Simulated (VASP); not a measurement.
# SrH2O2 (Pnma) in VASP: single point with PBEsol

Aim: the single point of SrH2O2 with PBEsol.

Program: VASP 6.6.1. These are calculated values, not measurements. Logs are shortened: lines on timing, memory, paths and dates and some standing lists are left out, and cuts for length are marked.

## Step 1: The cell of the first run

Symmetry: Pnma, No. 62, orthorhombic system. The conventional cell has a = 9.783 Å, b = 3.881 Å, c = 5.923 Å, α = 90.00°, β = 90.00°, γ = 90.00°. Within 3.2 Å of Sr (site symmetry m) lie 4 H at 2.46 to 2.83 Å and 7 O at 2.51 to 2.72 Å. Within 1.3 Å of H (site symmetry m) lie 1 O at 0.98 Å. Within 1.3 Å of H (site symmetry m) lie 1 O at 0.99 Å. Within 1.3 Å of O (site symmetry m) lie 1 H at 0.98 Å. O (site symmetry m) has 1 H at 0.99 Å within 1.3 Å.

## Step 2: Single point, PBEsol

INCAR

```
PREC = Accurate ; ENCUT = 520
EDIFF = 1E-6 ; ISMEAR = 0
SIGMA = 0.02 ; LREAL = Auto
LASPH = True ; NELM = 80
ALGO = Normal ; ISIF = 2
LWAVE = False ; LCHARG = False
GGA = PS ; NBANDS = 64
```

KPOINTS

```
regular mesh
0
Gamma
  4 6 4
```

POSCAR

```
SrH2O2
1.0
    9.7832306929      0.0000000000      0.0000000000
    0.0000000000      3.8806089251      0.0000000000
    0.0000000000      0.0000000000      5.9229231122
Sr H O
4 8 8
Direct
    0.3416998428      0.7500000000      0.6045707791
    0.6583001572      0.2500000000      0.3954292209
    0.1583001572      0.2500000000      0.1045707791
    0.8416998428      0.7500000000      0.8954292209
    0.0245682743      0.7500000000      0.3722959193
    0.9754317257      0.2500000000      0.6277040807
    0.4754317257      0.2500000000      0.8722959193
    0.5245682743      0.7500000000      0.1277040807
    0.4050955553      0.2500000000      0.1805602562
    0.5949044447      0.7500000000      0.8194397438
    0.0949044447      0.7500000000      0.6805602562
    0.9050955553      0.2500000000      0.3194397438
    0.6242933296      0.7500000000      0.1212203978
    0.3757066704      0.2500000000      0.8787796022
    0.8757066704      0.2500000000      0.6212203978
    0.1242933296      0.7500000000      0.3787796022
    0.3938892637      0.2500000000      0.3471894737
    0.6061107363      0.7500000000      0.6528105263
    0.1061107363      0.7500000000      0.8471894737
    0.8938892637      0.2500000000      0.1528105263
```

Potentials or basis: VASP PAW PBE potentials, release 64 (Sr_sv, H, O).

On the command line:

```
> cat potpaw_PBE.64/Sr_sv/POTCAR potpaw_PBE.64/H/POTCAR potpaw_PBE.64/O/POTCAR > POTCAR
> mpirun -np 1 vasp_std > vasp.out
```

OUTCAR:

```text
PREC = Accurate
   ENCUT = 520
   EDIFF = 1E-6
   ISMEAR = 0
   LREAL = Auto
   LASPH = True
   NELM = 80
   ISIF = 2
   GGA = PS

 ion  position               nearest neighbor table
   1  0.342  0.750  0.605-  11 2.46  16 2.51  17 2.52  17 2.52  14 2.55  14 2.55  18 2.60  19 2.72
                            10 2.78   7 2.83   7 2.83   2 3.86   2 3.86   3 3.97   3 3.97   3 3.97
   2  0.658  0.250  0.395-  12 2.46  15 2.51  18 2.52  18 2.52  13 2.55  13 2.55  17 2.60  20 2.72
                             9 2.78   8 2.83   8 2.83   1 3.86   1 3.86   4 3.97   4 3.97   4 3.97
   3  0.158  0.250  0.105-   9 2.46  14 2.51  19 2.52  19 2.52  16 2.55  16 2.55  20 2.60  17 2.72
                            12 2.78   5 2.83   5 2.83   4 3.86   4 3.86   1 3.97   1 3.97   1 3.97
   4  0.842  0.750  0.895-  10 2.46  13 2.51  20 2.52  20 2.52  15 2.55  15 2.55  19 2.60  18 2.72
                            11 2.78   6 2.83   6 2.83   3 3.86   3 3.86   2 3.97   2 3.97   2 3.97
   5  0.025  0.750  0.372-  16 0.98   3 2.83   3 2.83
   6  0.975  0.250  0.628-  15 0.98   4 2.83   4 2.83
   7  0.475  0.250  0.872-  14 0.98   1 2.83   1 2.83
   8  0.525  0.750  0.128-  13 0.98   2 2.83   2 2.83
   9  0.405  0.250  0.181-  17 0.99   3 2.46   2 2.78
  10  0.595  0.750  0.819-  18 0.99   4 2.46   1 2.78
  11  0.095  0.750  0.681-  19 0.99   1 2.46   4 2.78
  12  0.905  0.250  0.319-  20 0.99   2 2.46   3 2.78
  13  0.624  0.750  0.121-   8 0.98   4 2.51   2 2.55   2 2.55
  14  0.376  0.250  0.879-   7 0.98   3 2.51   1 2.55   1 2.55
  15  0.876  0.250  0.621-   6 0.98   2 2.51   4 2.55   4 2.55
  16  0.124  0.750  0.379-   5 0.98   1 2.51   3 2.55   3 2.55
  17  0.394  0.250  0.347-   9 0.99   1 2.52   1 2.52   2 2.60   3 2.72
  18  0.606  0.750  0.653-  10 0.99   2 2.52   2 2.52   1 2.60   4 2.72
  19  0.106  0.750  0.847-  11 0.99   3 2.52   3 2.52   4 2.60   1 2.72
  20  0.894  0.250  0.153-  12 0.99   4 2.52   4 2.52   3 2.60   2 2.72

  LATTYP: Found a simple orthorhombic cell.
 ALAT       =     3.8806089251
 B/A-ratio  =     1.5262870406
 C/A-ratio  =     2.5210555564

  Lattice vectors:

 A1 = (   0.0000000000,   3.8806089251,   0.0000000000)
 A2 = (   0.0000000000,   0.0000000000,   5.9229231122)
 A3 = (   9.7832306929,   0.0000000000,   0.0000000000)

Analysis of symmetry for initial positions (statically):
=====================================================================
 Subroutine PRICEL returns:
 Original cell was already a primitive cell.

 Routine SETGRP: Setting up the symmetry group for a
 simple orthorhombic supercell.

 Subroutine GETGRP returns: Found  8 space group operations
 (whereof  2 operations were pure point group operations)
 out of a pool of  8 trial point group operations.

The static configuration has the point symmetry S_2 .
 The point group associated with its full space group is D_2h.

Analysis of symmetry for dynamics (positions and initial velocities):
=====================================================================
 Subroutine PRICEL returns:
 Original cell was already a primitive cell.

 Routine SETGRP: Setting up the symmetry group for a
 simple orthorhombic supercell.

 Subroutine GETGRP returns: Found  8 space group operations
 (whereof  2 operations were pure point group operations)
 out of a pool of  8 trial point group operations.

The dynamic configuration has the point symmetry S_2 .
 The point group associated with its full space group is D_2h.

 Subroutine INISYM returns: Found  8 space group operations
 (whereof  2 operations are pure point group operations),
 and found     1 'primitive' translations

----------------------------------------------------------------------------------------

                                     Primitive cell

  volume of cell :     224.8631

  direct lattice vectors                    reciprocal lattice vectors
     9.783230693  0.000000000  0.000000000     0.102215723  0.000000000  0.000000000
     0.000000000  3.880608925  0.000000000     0.000000000  0.257691517  0.000000000
     0.000000000  0.000000000  5.922923112     0.000000000  0.000000000  0.168835553

  length of vectors
     9.783230693  3.880608925  5.922923112     0.102215723  0.257691517  0.168835553

  position of ions in fractional coordinates (direct lattice)
     0.341699843  0.750000000  0.604570779
     0.658300157  0.250000000  0.395429221
     0.158300157  0.250000000  0.104570779
     0.841699843  0.750000000  0.895429221
     0.024568274  0.750000000  0.372295919
     0.975431726  0.250000000  0.627704081
[... 12 lines left out ...]
     0.106110736  0.750000000  0.847189474
     0.893889264  0.250000000  0.152810526

  ion indices of the primitive-cell ions
   primitive index   ion index
                 1           1
                 2           2
                 3           3
                 4           4
                 5           5
                 6           6
[... 12 lines left out ...]
                19          19
                20          20

----------------------------------------------------------------------------------------

 KPOINTS: regular mesh

Automatic generation of k-mesh.
 Grid dimensions read from file:
 generate k-points for:    4    6    4

 Generating k-lattice:

  Cartesian coordinates                     Fractional coordinates (reciprocal lattice)
     0.025553931  0.000000000  0.000000000     0.250000000  0.000000000  0.000000000
     0.000000000  0.042948586  0.000000000     0.000000000  0.166666667  0.000000000
     0.000000000  0.000000000  0.042208888     0.000000000  0.000000000  0.250000000

  Length of vectors
     0.025553931  0.042948586  0.042208888

  Shift w.r.t. Gamma in fractional coordinates (k-lattice)
     0.000000000  0.000000000  0.000000000

 Subroutine IBZKPT returns following result:
 ===========================================

 Found     36 irreducible k-points:

 Following reciprocal coordinates:
            Coordinates               Weight
  0.000000  0.000000  0.000000      1.000000
  0.250000  0.000000  0.000000      2.000000
  0.500000  0.000000  0.000000      1.000000
  0.000000  0.166667  0.000000      2.000000
  0.250000  0.166667  0.000000      4.000000
  0.500000  0.166667  0.000000      2.000000
[... 16 lines left out ...]
  0.250000  0.500000  0.250000      4.000000
  0.500000  0.500000  0.250000      2.000000
 [... further k-points ...]
   k-points           NKPTS =     36   k-points in BZ     NKDIM =     36   number of bands    NBANDS=     64
   number of dos      NEDOS =    301   number of ions     NIONS =     20
   total plane-waves  NPLWV = 115200
   dimension x,y,z NGX =    80 NGY =   30 NGZ =   48
   dimension x,y,z NGXF=   160 NGYF=   60 NGZF=   96
   ions per type =               4   8   8
   NGX,Y,Z   is equivalent  to a cutoff of  13.59, 12.85, 13.47 a.u.
   NGXF,Y,Z  is equivalent  to a cutoff of  27.19, 25.70, 26.95 a.u.
 SYSTEM =  unknown system
   PREC   = accura    normal or accurate (medium, high low for compatibility)
   ISTART =      0    job   : 0-new  1-cont  2-samecut
   ICHARG =      2    charge: 1-file 2-atom 10-const
   ISPIN  =      1    spin polarized calculation?
   LNONCOLLINEAR =      F non collinear calculations
   LSORBIT =      F    spin-orbit coupling
   LASPH  =      T    aspherical Exc in radial PAW
   ENCUT  =  520.0 eV  38.22 Ry    6.18 a.u.  18.19  7.22 11.01*2*pi/ulx,y,z
   NELM   =     80;   NELMIN=  2; NELMDL= -5     # of ELM steps
   EDIFF  = 0.1E-05   stopping-criterion for ELM
   LREAL  =      T    real-space projection
   EDIFFG = 0.1E-04   stopping-criterion for IOM
   NSW    =      0    number of steps for IOM
   IBRION =     -1    ionic relax: 0-MD 1-quasi-New 2-CG
   NFREE  =      0    steps in history (QN), initial steepest desc. (CG)
   ISIF   =      2    stress and relaxation
   ISYM   =      2    0-nonsym 1-usesym 2-fastsym
   POTIM  = 0.5000    time-step for ionic-motion
   TEBEG  =    0.0;   TEEND  =   0.0 temperature during run
   PSTRESS=    0.0 pullay stress
   NELECT =      96.0000    total number of electrons
   NUPDOWN=      -1.0000    fix difference up-down
   EMIN   =  10.00;   EMAX   =-10.00  energy-range for DOS
   EFERMI =   0.00;   METHOD = LEGACY
   ISMEAR =     0;   SIGMA  =   0.02  broadening in eV -4-tet -1-fermi 0-gaus
   EFERMI_NEDOS =   21; number of points for ismear=-14 and -15
   IALGO  =     38    algorithm
   IMIX   =      4    mixing-type and parameters
     AMIX     =   0.40;   BMIX     =  1.00
     AMIX_MAG =   1.60;   BMIX_MAG =  1.00
  volume/ion in A,a.u.               =      11.24        75.87
  Fermi-wavevector in a.u.,A,eV,Ry     =   1.232705  2.329475 20.674891  1.519562
  Thomas-Fermi vector in A             =   2.367464
   LORBIT       =      0    0 simple, 1 ext, 2 COOP (PROOUT), +10 PAW based schemes
   GGA     = PS    functional components
   LHFCALC =     F    Hartree Fock is set to
   AEXX    =    0.0000 exact exchange contribution
   IVDW    =     0    specifies the selected vdW correction
   LEPSILON=     F    determine dielectric tensor
   LRPA    =     F    only Hartree local field effects (RPA)
 non-spin polarized calculation
 Gauss-broadening in eV      SIGMA  =   0.02
  energy-cutoff  :      520.00
  volume of cell :      224.86
 maximum number of plane-waves:      6084
 NGX is ok and might be reduce to    80
   NGX = 37   NGY = 15   NGZ = 23

 number of electron      96.0000025 magnetization

 Free energy of the ion-electron system (eV)
  ---------------------------------------------------
  ext. energy  EPLUGINS =         0.00000000
  ---------------------------------------------------
  free energy    TOTEN  =      -112.99478313 eV

  energy without entropy =     -112.99478313  energy(sigma->0) =     -112.99478313

 E-fermi :  -0.0808     XC(G=0):  -9.5181

 val. band max:       -0.1654831307   @ k =   0.0000   0.0000   0.5000
 cond. band min:       3.9472680539   @ k =   0.0000   0.0000   0.0000
 fundamental gap:      4.1127511845
 Fermi energy:        -0.0807949536

 k-point     1 :       0.0000    0.0000    0.0000
  band No.  band energies     occupation
      1     -31.7351      2.00000
      2     -31.7074      2.00000
      3     -31.6936      2.00000
      4     -31.6697      2.00000
      5     -17.8333      2.00000
      6     -17.6090      2.00000
[... 1501 lines left out ...]
     59       8.2954      0.00000
     60       8.2954      0.00000

 [... further k-points ...]

 [bands above 60 left out]

------------------------ aborting loop because EDIFF is reached ----------------------------------------

  FORCE on cell =-STRESS in cart. coord.  units (eV):
  Direction    XX          YY          ZZ          XY          YZ          ZX
  --------------------------------------------------------------------------------------
  -------------------------------------------------------------------------------------
  Total        0.9350249      0.3340052      0.7243848      0.0000000     -0.0000000      0.0000000
  in kB        6.6621668      2.3798281      5.1613304      0.0000000     -0.0000000      0.0000000
  external PRESSURE =       4.7344417 kB  Pullay stress =       0.0000000 kB

 VOLUME and BASIS-vectors are now :
 -----------------------------------------------------------------------------
  energy-cutoff  :      520.00
  volume of cell :      224.86
      direct lattice vectors                 reciprocal lattice vectors
     9.783230693  0.000000000  0.000000000     0.102215723  0.000000000  0.000000000
     0.000000000  3.880608925  0.000000000     0.000000000  0.257691517  0.000000000
     0.000000000  0.000000000  5.922923112     0.000000000  0.000000000  0.168835553

 POSITION                                       TOTAL-FORCE (eV/Angst)
 -----------------------------------------------------------------------------------
      3.34293      2.91046      3.58083        -0.012731     -0.000000     -0.002664
      6.44030      0.97015      2.34210         0.012731      0.000000      0.002664
      1.54869      0.97015      0.61936         0.012731     -0.000000     -0.002664
      8.23454      2.91046      5.30356        -0.012731      0.000000      0.002664
      0.24036      2.91046      2.20508        -0.143390      0.000000     -0.007270
      9.54287      0.97015      3.71784         0.143390      0.000000      0.007270
[... 12 lines left out ...]
      1.03811      2.91046      5.01784         0.007902      0.000000      0.084963
      8.74512      0.97015      0.90508        -0.007902      0.000000     -0.084963
 -----------------------------------------------------------------------------------
    total drift:                                0.000000      0.000000     -0.000000

  FREE ENERGIE OF THE ION-ELECTRON SYSTEM (eV)
  ---------------------------------------------------
  free  energy   TOTEN  =      -112.9947831301 eV

  energy  without entropy=     -112.9947831301  energy(sigma->0) =     -112.99478313
```

Wall time 13 min (1 thread of Intel Xeon Platinum 8375C at 2.90GHz (Ice Lake), shared host); peak memory 0.52 GiB.

Results:

```yaml
Free_energy: -112.9948 eV
Pressure: 0.5 GPa
Largest_force: 0.144 eV/Å
Band_gap_on_the_k_mesh: 4.11 eV, indirect (least direct gap 4.33 eV)
```

Forces on the atoms (eV/Å):
```
Sr  -0.013  0.000 -0.003
Sr   0.013  0.000  0.003
Sr   0.013  0.000 -0.003
Sr  -0.013  0.000  0.003
H   -0.143  0.000 -0.007
H    0.143  0.000  0.007
H    0.143  0.000 -0.007
H   -0.143  0.000  0.007
H    0.013  0.000 -0.127
H   -0.013  0.000  0.127
H   -0.013  0.000 -0.127
H    0.013  0.000  0.127
O    0.097  0.000 -0.040
O   -0.097  0.000  0.040
O   -0.097  0.000 -0.040
O    0.097  0.000  0.040
O   -0.008  0.000  0.085
O    0.008  0.000 -0.085
O    0.008  0.000  0.085
O   -0.008  0.000 -0.085
```

Levels at points of the mesh, in eV from the valence-band top:
```csv
k point,band 44,band 45,band 46,band 47,band 48,band 49,band 50,band 51,band 52,band 53
"(0.00, 0.00, 0.00)",-0.49,-0.41,-0.36,-0.29,-0.21,4.11,5.55,5.66,6.44,6.75
"(0.50, 0.00, 0.00)",-0.43,-0.41,-0.41,-0.25,-0.25,4.81,4.81,5.87,5.87,7.31
"(0.00, 0.50, 0.00)",-0.48,-0.31,-0.31,-0.22,-0.22,6.03,6.03,6.54,6.54,7.09
"(0.50, 0.50, 0.00)",-0.55,-0.25,-0.25,-0.25,-0.25,6.40,6.40,6.40,6.40,7.32
"(0.00, 0.00, 0.50)",-0.44,-0.40,-0.40,0.00,0.00,5.60,5.60,6.49,6.49,7.14
"(0.50, 0.00, 0.50)",-0.51,-0.39,-0.39,-0.01,-0.01,5.72,5.72,6.44,6.44,7.06
"(0.00, 0.50, 0.50)",-0.68,-0.50,-0.50,-0.33,-0.33,6.33,6.33,6.88,6.88,7.53
"(0.50, 0.50, 0.50)",-0.59,-0.50,-0.50,-0.50,-0.50,6.73,6.73,6.73,6.73,7.30
```

Caveat: the PAW data sets were made with another functional, which shifts forces and pressure a little. A k mesh can miss the band edges.
